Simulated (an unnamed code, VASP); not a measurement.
Tc: VASP beside the unnamed code

The input INCAR:

```
SYSTEM = Tc
PREC     = Accurate       ! precision mode
ENCUT    = 520            ! plane-wave cutoff, eV
EDIFF    = 1E-6           ! SCF threshold, eV
ISMEAR   = -1             ! smearing method
SIGMA    = 0.08           ! smearing width, eV
LREAL    = .False.        ! projectors in reciprocal space
LASPH    = .True.         ! aspherical terms in the spheres
NELM     = 80             ! most SCF steps
ALGO     = Normal         ! electronic algorithm
ISIF     = 2              ! what is computed and relaxed
LWAVE    = .False.        ! write WAVECAR
LCHARG   = .False.        ! write CHGCAR
GGA      = PE             ! functional
NBANDS   = 20             ! bands
```

KPOINTS

```
regular mesh
0
Gamma
  17 17 9
  0 0 0
```

File POSCAR:

```
Tc
1.0
    2.7581463957      0.0000000000      0.0000000000
   -1.3790731979      2.3886248461      0.0000000000
    0.0000000000      0.0000000000      4.4271266766
Tc
2
Direct
    0.3333333333      0.6666666667      0.2500000000
    0.6666666667      0.3333333333      0.7500000000
```

Input for the unnamed code:

```yaml
crystal:
  lattice:
    - [2.7581463957, 0.0, 0.0]
    - [-1.3790731979, 2.3886248461, 0.0]
    - [0.0, 0.0, 4.4271266766]
  atoms:
    - { symbol: Tc, position: [0.3333333333, 0.6666666667, 0.25] }
    - { symbol: Tc, position: [0.6666666667, 0.3333333333, 0.75] }
kpoints:
  mp_grid: { grid: [17, 17, 9] }
scf:
  occupations: { method: fermi_dirac, width: 0.08 }
hamiltonian:
  xc: pbe
  pseudopotentials: { kind: all_electron, lapw: { basis_error: 0.001 } }
output:
  forces: true
  stress: true
  eigenvalues: true
```

Change from the starting cell: volume scaled by 1.02.

Alike in both runs: task single point; functional PBE; k mesh 17 × 17 × 9; occupations fermi-dirac, width 0.08 eV; no spin polarisation.

```csv
,VASP,unnamed code
version,VASP 6.6.1,unnamed code
potentials or method,"VASP PAW PBE potentials, release 64 (Tc_pv), cutoff 520 eV","all-electron LAPW, scalar-relativistic"
```

The unnamed code gave:

* pressure (GPa): -2.8
* traceless stress, the component that is largest in VASP (GPa): -0.81

Problem. Which values does VASP return?

Solution. Pressure (GPa): -3.4; traceless stress, the component that is largest in VASP (GPa): -0.83.

The unnamed code ran all-electron here, and VASP with PAW potentials.

How long it took:

|  | VASP | unnamed code |
| --- | --- | --- |
| wall time | not given | 29 s |
| run on | 1 core | 1 thread |
| processor | Intel Xeon 6975P-C (Granite Rapids) | Arm Neoverse V2 |
| launch command | `mpirun -np 1 vasp_std > vasp.out` | `dft run input.yaml --threads 1 --pin off --max-ram 2048MiB --backend cpu --events-out ev --progress --plain --runs-dir out` |

Each run was timed once on a host shared with other jobs, which can slow it. A run may also have computed things that aren't shown. The unnamed code was a development build. These times show the scale of the cost.
